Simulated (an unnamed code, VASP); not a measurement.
# MgO: VASP beside the unnamed code

```
Mg O
1.0
     3.28000    0.00000    0.00000
    -1.64000    2.84056    0.00000
     0.00000    0.00000    5.05067
Mg O
2 2
Direct
  0.33333 0.66667 0.98874
  0.66667 0.33333 0.48874
  0.33333 0.66667 0.38126
  0.66667 0.33333 0.88126
```

Alike in both runs: functional r2SCAN; k mesh 6 × 6 × 4; occupations gaussian, width 0.1 eV; no spin polarisation.

The unnamed code relaxed the structure, and its values are those at the end. VASP's run is a single point on that final structure, the one shown.

|  | VASP | unnamed code |
| --- | --- | --- |
| version | VASP 6.6.1 | unnamed code |
| potentials or method | VASP PAW PBE potentials, release 64 (Mg, O) | scalar-relativistic, plane waves, PAW |
| plane-wave cutoff (eV) | 520 | 500 |
| valence electrons in the cell | 16 | 32 |

VASP gave:

```
gap on the k mesh at the Fermi level (eV) : 4.24
least direct gap on the mesh (eV)         : 4.24
pressure (GPa)                            : -0.2
rms of the force components (eV/Å)        : 0.010
```

Question: Estimate the unnamed code's values.

Answer: gap on the k mesh at the Fermi level (eV): 4.26; least direct gap on the mesh (eV): 4.26; pressure (GPa): 0.4; rms of the force components (eV/Å): 0.014.

VASP's potentials were made for PBE, not for r2SCAN. The functional is the same, so the differences come from potentials, cutoffs and numerics. VASP's potentials hold 16 valence electrons a cell and the unnamed code's 32, so a difference there can come from the potentials and not from the codes.

Cost of the runs:

|  | VASP | unnamed code |
| --- | --- | --- |
| wall time | not given | 49 s |
| run on | 1 core | 1 thread |
| processor | Intel Xeon 6975P-C (Granite Rapids) | Arm Neoverse V2 |
| launch command | `mpirun -np 1 vasp_std > vasp.out` | `dft run input.yaml --threads 1 --pin off --max-ram 2560MiB --backend cpu --events-out ev --progress --plain --runs-dir out` |

Each time is that of a single run on a shared host, so it is rough. The unnamed code's time covers its whole relaxation, of 7 steps. The unnamed code was a development build.
